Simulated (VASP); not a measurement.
# Zr3W4Se (P4mm) in VASP: notebook

Zr3W4Se is run at these levels: PBE; tasks: single point.

Program: VASP 6.6.1. These are calculated values, not measurements. Logs are shortened: lines on timing, memory, paths and dates and some standing lists are left out, and cuts for length are marked.

**1. The cell of the first run**

Symmetry: P4mm, No. 99, tetragonal system. The conventional cell has a = 3.863 Å, b = 3.863 Å, c = 9.887 Å, α = 90.00°, β = 90.00°, γ = 90.00°. Zr (site symmetry 4mm) has 4 Zr at 2.73 Å and 8 W at 3.08 to 3.14 Å within 3.6 Å. Zr (site symmetry 4mm) has 4 Se at 2.77 Å and 8 W at 3.13 to 3.20 Å within 3.6 Å. Zr (site symmetry 4mm) has 4 Zr at 2.73 Å and 8 W at 3.08 to 3.14 Å within 3.6 Å. W (site symmetry 2mm) has 4 W at 2.73 Å and 2 Se at 2.86 Å and 6 Zr at 3.08 to 3.20 Å within 3.6 Å. Within 3.6 Å of W (site symmetry 2mm) lie 4 W at 2.73 Å and 6 Zr at 3.08 to 3.14 Å and 2 Se at 3.49 Å. Se (site symmetry 4mm) has 4 Zr at 2.77 Å and 8 W at 2.86 to 3.49 Å within 3.6 Å.

The cell was generated, and may not be a known phase.

**2. Single point, PBE**

INCAR

```
PREC     = Accurate       # precision mode
ENCUT    = 520            # plane-wave cutoff, eV
EDIFF    = 1E-6           # SCF threshold, eV
ISMEAR   = 0              # smearing method
SIGMA    = 0.1            # smearing width, eV
LREAL    = F              # projectors in reciprocal space
LASPH    = T              # aspherical terms in the spheres
NELM     = 60             # most SCF steps
ALGO     = Normal         # electronic algorithm
ISIF     = 2              # what is computed and relaxed
LWAVE    = F              # write WAVECAR
LCHARG   = F              # write CHGCAR
GGA      = PE             # functional
NBANDS   = 59             # bands
```

KPOINTS

```
Automatic mesh
0
Gamma
  8 8 4
```

POSCAR

```
Zr3W4Se
1.0
    3.8629061175      0.0000000000      0.0000000000
    0.0000000000      3.8629061175      0.0000000000
    0.0000000000      0.0000000000      9.8869427208
Zr W Se
3 4 1
Direct
    0.0000000000      0.0000000000      0.7508199508
    0.5000000000      0.5000000000      0.2590851352
    0.5000000000      0.5000000000      0.7579483576
    0.5000000000      0.0000000000      0.0012098129
    0.5000000000      0.0000000000      0.5079183662
    0.0000000000      0.5000000000      0.0012098129
    0.0000000000      0.5000000000      0.5079183662
    0.0000000000      0.0000000000      0.2138912082
```

Potentials or basis: VASP PAW PBE potentials, release 64 (Zr_sv, W_sv, Se).

Command:

```bash
$ cat potpaw_PBE.64/Zr_sv/POTCAR potpaw_PBE.64/W_sv/POTCAR potpaw_PBE.64/Se/POTCAR > POTCAR
$ mpirun -np 1 vasp_std > vasp.out
```

OUTCAR:

```text
PREC = Accurate
   ENCUT = 520
   EDIFF = 1E-6
   ISMEAR = 0
   LREAL = F
   LASPH = T
   NELM = 60
   ISIF = 2
   GGA = PE

 ion  position               nearest neighbor table
   1  0.000  0.000  0.751-   3 2.73   3 2.73   3 2.73   3 2.73   7 3.08   7 3.08   5 3.08   5 3.08
                             6 3.14   4 3.14   6 3.14   4 3.14
   2  0.500  0.500  0.259-   8 2.77   8 2.77   8 2.77   8 2.77   7 3.13   7 3.13   5 3.13   5 3.13
                             6 3.20   4 3.20   4 3.20   6 3.20
   3  0.500  0.500  0.758-   1 2.73   1 2.73   1 2.73   1 2.73   4 3.08   6 3.08   6 3.08   4 3.08
                             5 3.14   7 3.14   7 3.14   5 3.14
   4  0.500  0.000  0.001-   6 2.73   6 2.73   6 2.73   6 2.73   8 2.86   8 2.86   3 3.08   3 3.08
                             1 3.14   1 3.14   2 3.20   2 3.20
   5  0.500  0.000  0.508-   7 2.73   7 2.73   7 2.73   7 2.73   1 3.08   1 3.08   2 3.13   2 3.13
                             3 3.14   3 3.14
   6  0.000  0.500  0.001-   4 2.73   4 2.73   4 2.73   4 2.73   8 2.86   8 2.86   3 3.08   3 3.08
                             1 3.14   1 3.14   2 3.20   2 3.20
   7  0.000  0.500  0.508-   5 2.73   5 2.73   5 2.73   5 2.73   1 3.08   1 3.08   2 3.13   2 3.13
                             3 3.14   3 3.14
   8  0.000  0.000  0.214-   2 2.77   2 2.77   2 2.77   2 2.77   6 2.86   6 2.86   4 2.86   4 2.86

  LATTYP: Found a simple tetragonal cell.
 ALAT       =     3.8629061175
 C/A-ratio  =     2.5594571600

  Lattice vectors:

 A1 = (   3.8629061175,   0.0000000000,   0.0000000000)
 A2 = (   0.0000000000,   3.8629061175,   0.0000000000)
 A3 = (   0.0000000000,   0.0000000000,   9.8869427208)

Analysis of symmetry for initial positions (statically):
=====================================================================
 Subroutine PRICEL returns:
 Original cell was already a primitive cell.

 Routine SETGRP: Setting up the symmetry group for a
 simple tetragonal supercell.

 Subroutine GETGRP returns: Found  8 space group operations
 (whereof  8 operations were pure point group operations)
 out of a pool of 16 trial point group operations.

The static configuration has the point symmetry C_4v.

Analysis of symmetry for dynamics (positions and initial velocities):
=====================================================================
 Subroutine PRICEL returns:
 Original cell was already a primitive cell.

 Routine SETGRP: Setting up the symmetry group for a
 simple tetragonal supercell.

 Subroutine GETGRP returns: Found  8 space group operations
 (whereof  8 operations were pure point group operations)
 out of a pool of 16 trial point group operations.

The dynamic configuration has the point symmetry C_4v.

 Subroutine INISYM returns: Found  8 space group operations
 (whereof  8 operations are pure point group operations),
 and found     1 'primitive' translations

----------------------------------------------------------------------------------------

                                     Primitive cell

  volume of cell :     147.5334

  direct lattice vectors                    reciprocal lattice vectors
     3.862906118  0.000000000  0.000000000     0.258872458  0.000000000  0.000000000
     0.000000000  3.862906118  0.000000000     0.000000000  0.258872458  0.000000000
     0.000000000  0.000000000  9.886942721     0.000000000  0.000000000  0.101143501

  length of vectors
     3.862906118  3.862906118  9.886942721     0.258872458  0.258872458  0.101143501

  position of ions in fractional coordinates (direct lattice)
     0.000000000  0.000000000  0.750819951
     0.500000000  0.500000000  0.259085135
     0.500000000  0.500000000  0.757948358
     0.500000000  0.000000000  0.001209813
     0.500000000  0.000000000  0.507918366
     0.000000000  0.500000000  0.001209813
     0.000000000  0.500000000  0.507918366
     0.000000000  0.000000000  0.213891208

  ion indices of the primitive-cell ions
   primitive index   ion index
                 1           1
                 2           2
                 3           3
                 4           4
                 5           5
                 6           6
                 7           7
                 8           8

----------------------------------------------------------------------------------------

 KPOINTS: Automatic mesh

Automatic generation of k-mesh.
 Grid dimensions read from file:
 generate k-points for:    8    8    4

 Generating k-lattice:

  Cartesian coordinates                     Fractional coordinates (reciprocal lattice)
     0.032359057  0.000000000  0.000000000     0.125000000  0.000000000  0.000000000
     0.000000000  0.032359057  0.000000000     0.000000000  0.125000000  0.000000000
     0.000000000  0.000000000  0.025285875     0.000000000  0.000000000  0.250000000

  Length of vectors
     0.032359057  0.032359057  0.025285875

  Shift w.r.t. Gamma in fractional coordinates (k-lattice)
     0.000000000  0.000000000  0.000000000

 Subroutine IBZKPT returns following result:
 ===========================================

 Found     45 irreducible k-points:

 Following reciprocal coordinates:
            Coordinates               Weight
  0.000000  0.000000  0.000000      1.000000
  0.125000  0.000000  0.000000      4.000000
  0.250000  0.000000  0.000000      4.000000
  0.375000  0.000000  0.000000      4.000000
  0.500000  0.000000  0.000000      2.000000
  0.125000  0.125000  0.000000      4.000000
[... 16 lines left out ...]
  0.375000  0.125000  0.250000     16.000000
  0.500000  0.125000  0.250000      8.000000
 [... further k-points ...]
   k-points           NKPTS =     45   k-points in BZ     NKDIM =     45   number of bands    NBANDS=     59
   number of dos      NEDOS =    301   number of ions     NIONS =      8
   total plane-waves  NPLWV =  72000
   dimension x,y,z NGX =    30 NGY =   30 NGZ =   80
   dimension x,y,z NGXF=    60 NGYF=   60 NGZF=  160
   ions per type =               3   4   1
   NGX,Y,Z   is equivalent  to a cutoff of  12.91, 12.91, 13.45 a.u.
   NGXF,Y,Z  is equivalent  to a cutoff of  25.82, 25.82, 26.90 a.u.
 SYSTEM =  unknown system
   PREC   = accura    normal or accurate (medium, high low for compatibility)
   ISTART =      0    job   : 0-new  1-cont  2-samecut
   ICHARG =      2    charge: 1-file 2-atom 10-const
   ISPIN  =      1    spin polarized calculation?
   LNONCOLLINEAR =      F non collinear calculations
   LSORBIT =      F    spin-orbit coupling
   LASPH  =      T    aspherical Exc in radial PAW
   ENCUT  =  520.0 eV  38.22 Ry    6.18 a.u.   7.18  7.18 18.38*2*pi/ulx,y,z
   NELM   =     60;   NELMIN=  2; NELMDL= -5     # of ELM steps
   EDIFF  = 0.1E-05   stopping-criterion for ELM
   LREAL  =      F    real-space projection
   EDIFFG = 0.1E-04   stopping-criterion for IOM
   NSW    =      0    number of steps for IOM
   IBRION =     -1    ionic relax: 0-MD 1-quasi-New 2-CG
   NFREE  =      0    steps in history (QN), initial steepest desc. (CG)
   ISIF   =      2    stress and relaxation
   ISYM   =      2    0-nonsym 1-usesym 2-fastsym
   POTIM  = 0.5000    time-step for ionic-motion
   TEBEG  =    0.0;   TEEND  =   0.0 temperature during run
   PSTRESS=    0.0 pullay stress
   NELECT =      98.0000    total number of electrons
   NUPDOWN=      -1.0000    fix difference up-down
   EMIN   =  10.00;   EMAX   =-10.00  energy-range for DOS
   EFERMI =   0.00;   METHOD = LEGACY
   ISMEAR =     0;   SIGMA  =   0.10  broadening in eV -4-tet -1-fermi 0-gaus
   EFERMI_NEDOS =   21; number of points for ismear=-14 and -15
   IALGO  =     38    algorithm
   IMIX   =      4    mixing-type and parameters
     AMIX     =   0.40;   BMIX     =  1.00
     AMIX_MAG =   1.60;   BMIX_MAG =  1.00
  volume/ion in A,a.u.               =      18.44       124.45
  Fermi-wavevector in a.u.,A,eV,Ry     =   1.428412  2.699307 27.760785  2.040360
  Thomas-Fermi vector in A             =   2.548476
   LORBIT       =      0    0 simple, 1 ext, 2 COOP (PROOUT), +10 PAW based schemes
   GGA     = PE    functional components
   LHFCALC =     F    Hartree Fock is set to
   AEXX    =    0.0000 exact exchange contribution
   IVDW    =     0    specifies the selected vdW correction
   LEPSILON=     F    determine dielectric tensor
   LRPA    =     F    only Hartree local field effects (RPA)
 non-spin polarized calculation
 Gauss-broadening in eV      SIGMA  =   0.10
  energy-cutoff  :      520.00
  volume of cell :      147.53
 maximum number of plane-waves:      4016
 NGX is ok and might be reduce to    30

 number of electron      98.0000011 magnetization

 Free energy of the ion-electron system (eV)
  ---------------------------------------------------
  ext. energy  EPLUGINS =         0.00000000
  ---------------------------------------------------
  free energy    TOTEN  =       -78.92557458 eV

  energy without entropy =      -78.88853994  energy(sigma->0) =      -78.90705726

 E-fermi :   9.9987     XC(G=0): -12.3166

 val. band max:        9.9970021483   @ k =   0.3750   0.1250   0.2500
 cond. band min:      10.0010722354   @ k =   0.3750   0.1250   0.0000
 fundamental gap:      0.0040700871
 Fermi energy:         9.9986731774

 k-point     1 :       0.0000    0.0000    0.0000
  band No.  band energies     occupation
      1     -64.0157      2.00000
      2     -63.8944      2.00000
      3     -63.7145      2.00000
      4     -63.5939      2.00000
      5     -39.0243      2.00000
      6     -38.3380      2.00000
[... 51 lines left out ...]
     58      12.4267      0.00000
     59      13.4397      0.00000

 k-point     2 :       0.1250    0.0000    0.0000
  band No.  band energies     occupation
      1     -64.0111      2.00000
      2     -63.8990      2.00000
      3     -63.7099      2.00000
      4     -63.5984      2.00000
      5     -39.0235      2.00000
      6     -38.3178      2.00000
[... 51 lines left out ...]
     58      12.7667      0.00000
     59      13.1724      0.00000

 k-point     3 :       0.2500    0.0000    0.0000
  band No.  band energies     occupation
      1     -63.9979      2.00000
      2     -63.9121      2.00000
      3     -63.6968      2.00000
      4     -63.6115      2.00000
      5     -39.0216      2.00000
      6     -38.2604      2.00000
[... 1238 lines left out ...]
      5     -39.0190      2.00000
      6     -38.1687      2.00000
[... 51 lines left out ...]
     58      11.9085      0.00000
     59      12.1869      0.00000

 k-point    24 :       0.5000    0.1250    0.2500
  band No.  band energies     occupation
      1     -63.9548      2.00000
      2     -63.9548      2.00000
      3     -63.6540      2.00000
      4     -63.6540      2.00000
      5     -39.0182      2.00000
      6     -38.1093      2.00000
[... 51 lines left out ...]
     58      11.8105      0.00000
     59      11.9161      0.00000

 [... further k-points ...]
[... 5 lines left out ...]
  --------------------------------------------------------------------------------------
  -------------------------------------------------------------------------------------
  Total        0.2363914      0.2363914      0.0315394      0.0000000      0.0000000      0.0000000
  in kB        2.5671537      2.5671537      0.3425103      0.0000000      0.0000000      0.0000000
  external PRESSURE =       1.8256059 kB  Pullay stress =       0.0000000 kB

 VOLUME and BASIS-vectors are now :
 -----------------------------------------------------------------------------
  energy-cutoff  :      520.00
  volume of cell :      147.53
      direct lattice vectors                 reciprocal lattice vectors
     3.862906118  0.000000000  0.000000000     0.258872458  0.000000000  0.000000000
     0.000000000  3.862906118  0.000000000     0.000000000  0.258872458  0.000000000
     0.000000000  0.000000000  9.886942721     0.000000000  0.000000000  0.101143501

 POSITION                                       TOTAL-FORCE (eV/Angst)
 -----------------------------------------------------------------------------------
      0.00000      0.00000      7.42331        -0.000000      0.000000     -0.000047
      1.93145      1.93145      2.56156         0.000000      0.000000      0.006792
      1.93145      1.93145      7.49379         0.000000     -0.000000      0.002880
      1.93145      0.00000      0.01196         0.000000      0.000000     -0.014554
      1.93145      0.00000      5.02176         0.000000      0.000000      0.001394
      0.00000      1.93145      0.01196        -0.000000      0.000000     -0.014554
      0.00000      1.93145      5.02176        -0.000000     -0.000000      0.001394
      0.00000      0.00000      2.11473         0.000000      0.000000      0.016695
 -----------------------------------------------------------------------------------
    total drift:                                0.000000      0.000000     -0.001150

  FREE ENERGIE OF THE ION-ELECTRON SYSTEM (eV)
  ---------------------------------------------------
  free  energy   TOTEN  =       -78.9255745759 eV

  energy  without entropy=      -78.8885399433  energy(sigma->0) =      -78.90705726
```

It took 6.9 min on 1 thread of Intel Xeon 6975P-C (Granite Rapids), shared host; peak memory 0.46 GiB.

Results:

- Free energy: -78.9256 eV
- Pressure: 0.2 GPa
- Largest force: 0.017 eV/Å
- Band gap on the k mesh: zero (bands 49 and 50 overlap by 0.99 eV)

Forces on the atoms (eV/Å):
```
Zr   0.000  0.000  0.000
Zr   0.000  0.000  0.007
Zr   0.000  0.000  0.003
W    0.000  0.000 -0.015
W    0.000  0.000  0.001
W    0.000  0.000 -0.015
W    0.000  0.000  0.001
Se   0.000  0.000  0.017
```

Stress tensor (GPa, compression positive):
```
0.26 0.00 0.00
0.00 0.26 0.00
0.00 0.00 0.03
```

Caveat: spin-orbit coupling is left out, which moves the levels of the heavy elements.

**3. Single point, PBE**

INCAR

```
SYSTEM = Zr3W4Se
PREC = Accurate
ENCUT = 520
EDIFF = 1E-6
ISMEAR = 0
SIGMA = 0.2
LREAL = .FALSE.
LASPH = .TRUE.
NELM = 80
ALGO = Normal
ISIF = 2
LWAVE = .FALSE.
LCHARG = .TRUE.
GGA = PE
LELF = .TRUE.
LVHAR = .TRUE.
NBANDS = 59
```

KPOINTS

```
regular mesh
0
G
  5 5 2
  0 0 0
```

POSCAR

```
Zr3W4Se
1.0
    3.8503404530      0.0000000000      0.0000000000
    0.0000000000      3.8503404530      0.0000000000
    0.0000000000      0.0000000000      9.9551658199
Zr W Se
3 4 1
Direct
    0.0000000000      0.0000000000      0.7513427370
    0.5000000000      0.5000000000      0.2576999464
    0.5000000000      0.5000000000      0.7573797172
    0.5000000000      0.0000000000      0.0003598256
    0.5000000000      0.0000000000      0.5079104633
    0.0000000000      0.5000000000      0.0003598256
    0.0000000000      0.5000000000      0.5079104633
    0.0000000000      0.0000000000      0.2170380315
```

Potentials or basis: VASP PAW PBE potentials, release 64 (Zr_sv, W_sv, Se).

Command:

```bash
$ cat potpaw_PBE.64/Zr_sv/POTCAR potpaw_PBE.64/W_sv/POTCAR potpaw_PBE.64/Se/POTCAR > POTCAR
$ mpirun -np 1 vasp_std > vasp.out
```

Wall time 81 s (1 thread of Intel Xeon 6975P-C (Granite Rapids), shared host); peak memory 0.29 GiB.

Results (log left out):

```yaml
Free_energy: -79.0410 eV
Pressure: 0.0 GPa
Largest_force: 0.037 eV/Å
Band_gap_on_the_k_mesh: zero (bands 49 and 50 overlap by 0.50 eV)
```

Forces in eV/Å, atoms in the order of the input:
```
Zr   0.000  0.000  0.032
Zr   0.000  0.000  0.037
Zr   0.000  0.000  0.005
W    0.000  0.000 -0.030
W    0.000  0.000  0.001
W    0.000  0.000 -0.030
W    0.000  0.000  0.001
Se   0.000  0.000 -0.017
```

Stress tensor (GPa, compression positive):
```
 0.06  0.00  0.00
 0.00  0.06  0.00
 0.00  0.00 -0.13
```

Levels at points of the mesh, in eV from the Fermi level:
| k point | band 46 | band 47 | band 48 | band 49 | band 50 | band 51 | band 52 | band 53 |
| --- | --- | --- | --- | --- | --- | --- | --- | --- |
| (0.00, 0.00, 0.00) | -0.88 | -0.79 | -0.61 | 0.04 | 0.22 | 0.22 | 0.51 | 0.81 |
| (0.00, 0.00, 0.50) | -1.53 | -1.39 | 0.04 | 0.46 | 0.80 | 1.41 | 1.41 | 1.72 |

Caveat: spin-orbit coupling is left out, which moves the levels of the heavy elements.

The gap in the log of VASP goes by the Fermi energy; the results here count the filled bands.